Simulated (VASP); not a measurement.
Input of a VASP 6.6.1 run:

File POSCAR:

```
NiO
1.0
    0.0000000000      2.1071995684      2.1071995684
    2.1071995684      0.0000000000      2.1071995684
    2.1071995684      2.1071995684      0.0000000000
Ni O
1 1
Direct
    0.0000000000      0.0000000000      0.0000000000
    0.5000000000      0.5000000000      0.5000000000
```

INCAR.step1

```
SYSTEM = NiO
PREC = Accurate
ENCUT = 520
ISMEAR = -1
SIGMA = 0.1
LREAL = .False.
LASPH = .True.
NELM = 80
NBANDS = 15
GGA = PE
ALGO = Normal
EDIFF = 1E-4
LWAVE = .True.
LCHARG = .False.
```

Contents of INCAR.step2:

```
SYSTEM = NiO
PREC = Accurate
ENCUT = 520
EDIFF = 1E-6
ISMEAR = -1
SIGMA = 0.1
LREAL = .False.
LASPH = .True.
NELM = 80
ALGO = Normal
ISIF = 2
LWAVE = .False.
LCHARG = .False.
METAGGA = R2SCAN
LMIXTAU = .True.
NBANDS = 15
ISTART = 1
```

The input KPOINTS:

```
Automatic mesh
0
Gamma
  14 14 14
  0 0 0
```

Potentials or basis: VASP PAW PBE potentials, release 64 (Ni, O).

The run is started by

```console
$ cat potpaw_PBE.64/Ni/POTCAR potpaw_PBE.64/O/POTCAR > POTCAR
$ cp INCAR.step1 INCAR
$ mpirun -np 1 vasp_std > vasp.out
$ cp INCAR.step2 INCAR
$ mpirun -np 1 vasp_std > vasp.out
```

(1) Predict the pressure.

(2) Predict the band gap on the k mesh.

Results:

(1) -14.3 GPa.

(2) zero (band 8 reaches 8.66 eV, above the bottom of band 9 at 5.95 eV).

Caveat: the PAW data sets were made with another functional, which shifts forces and pressure a little; the run has no spin polarisation; semilocal functionals often make such compounds metallic where correlation or magnetic order opens a gap, which also shifts bond lengths.

Cost: the r2SCAN single point behind this (2 atoms in its input) needed 36 s (wall time) on one MPI rank of Intel Xeon 6975P-C (Granite Rapids). The host was shared, so the time is rough.
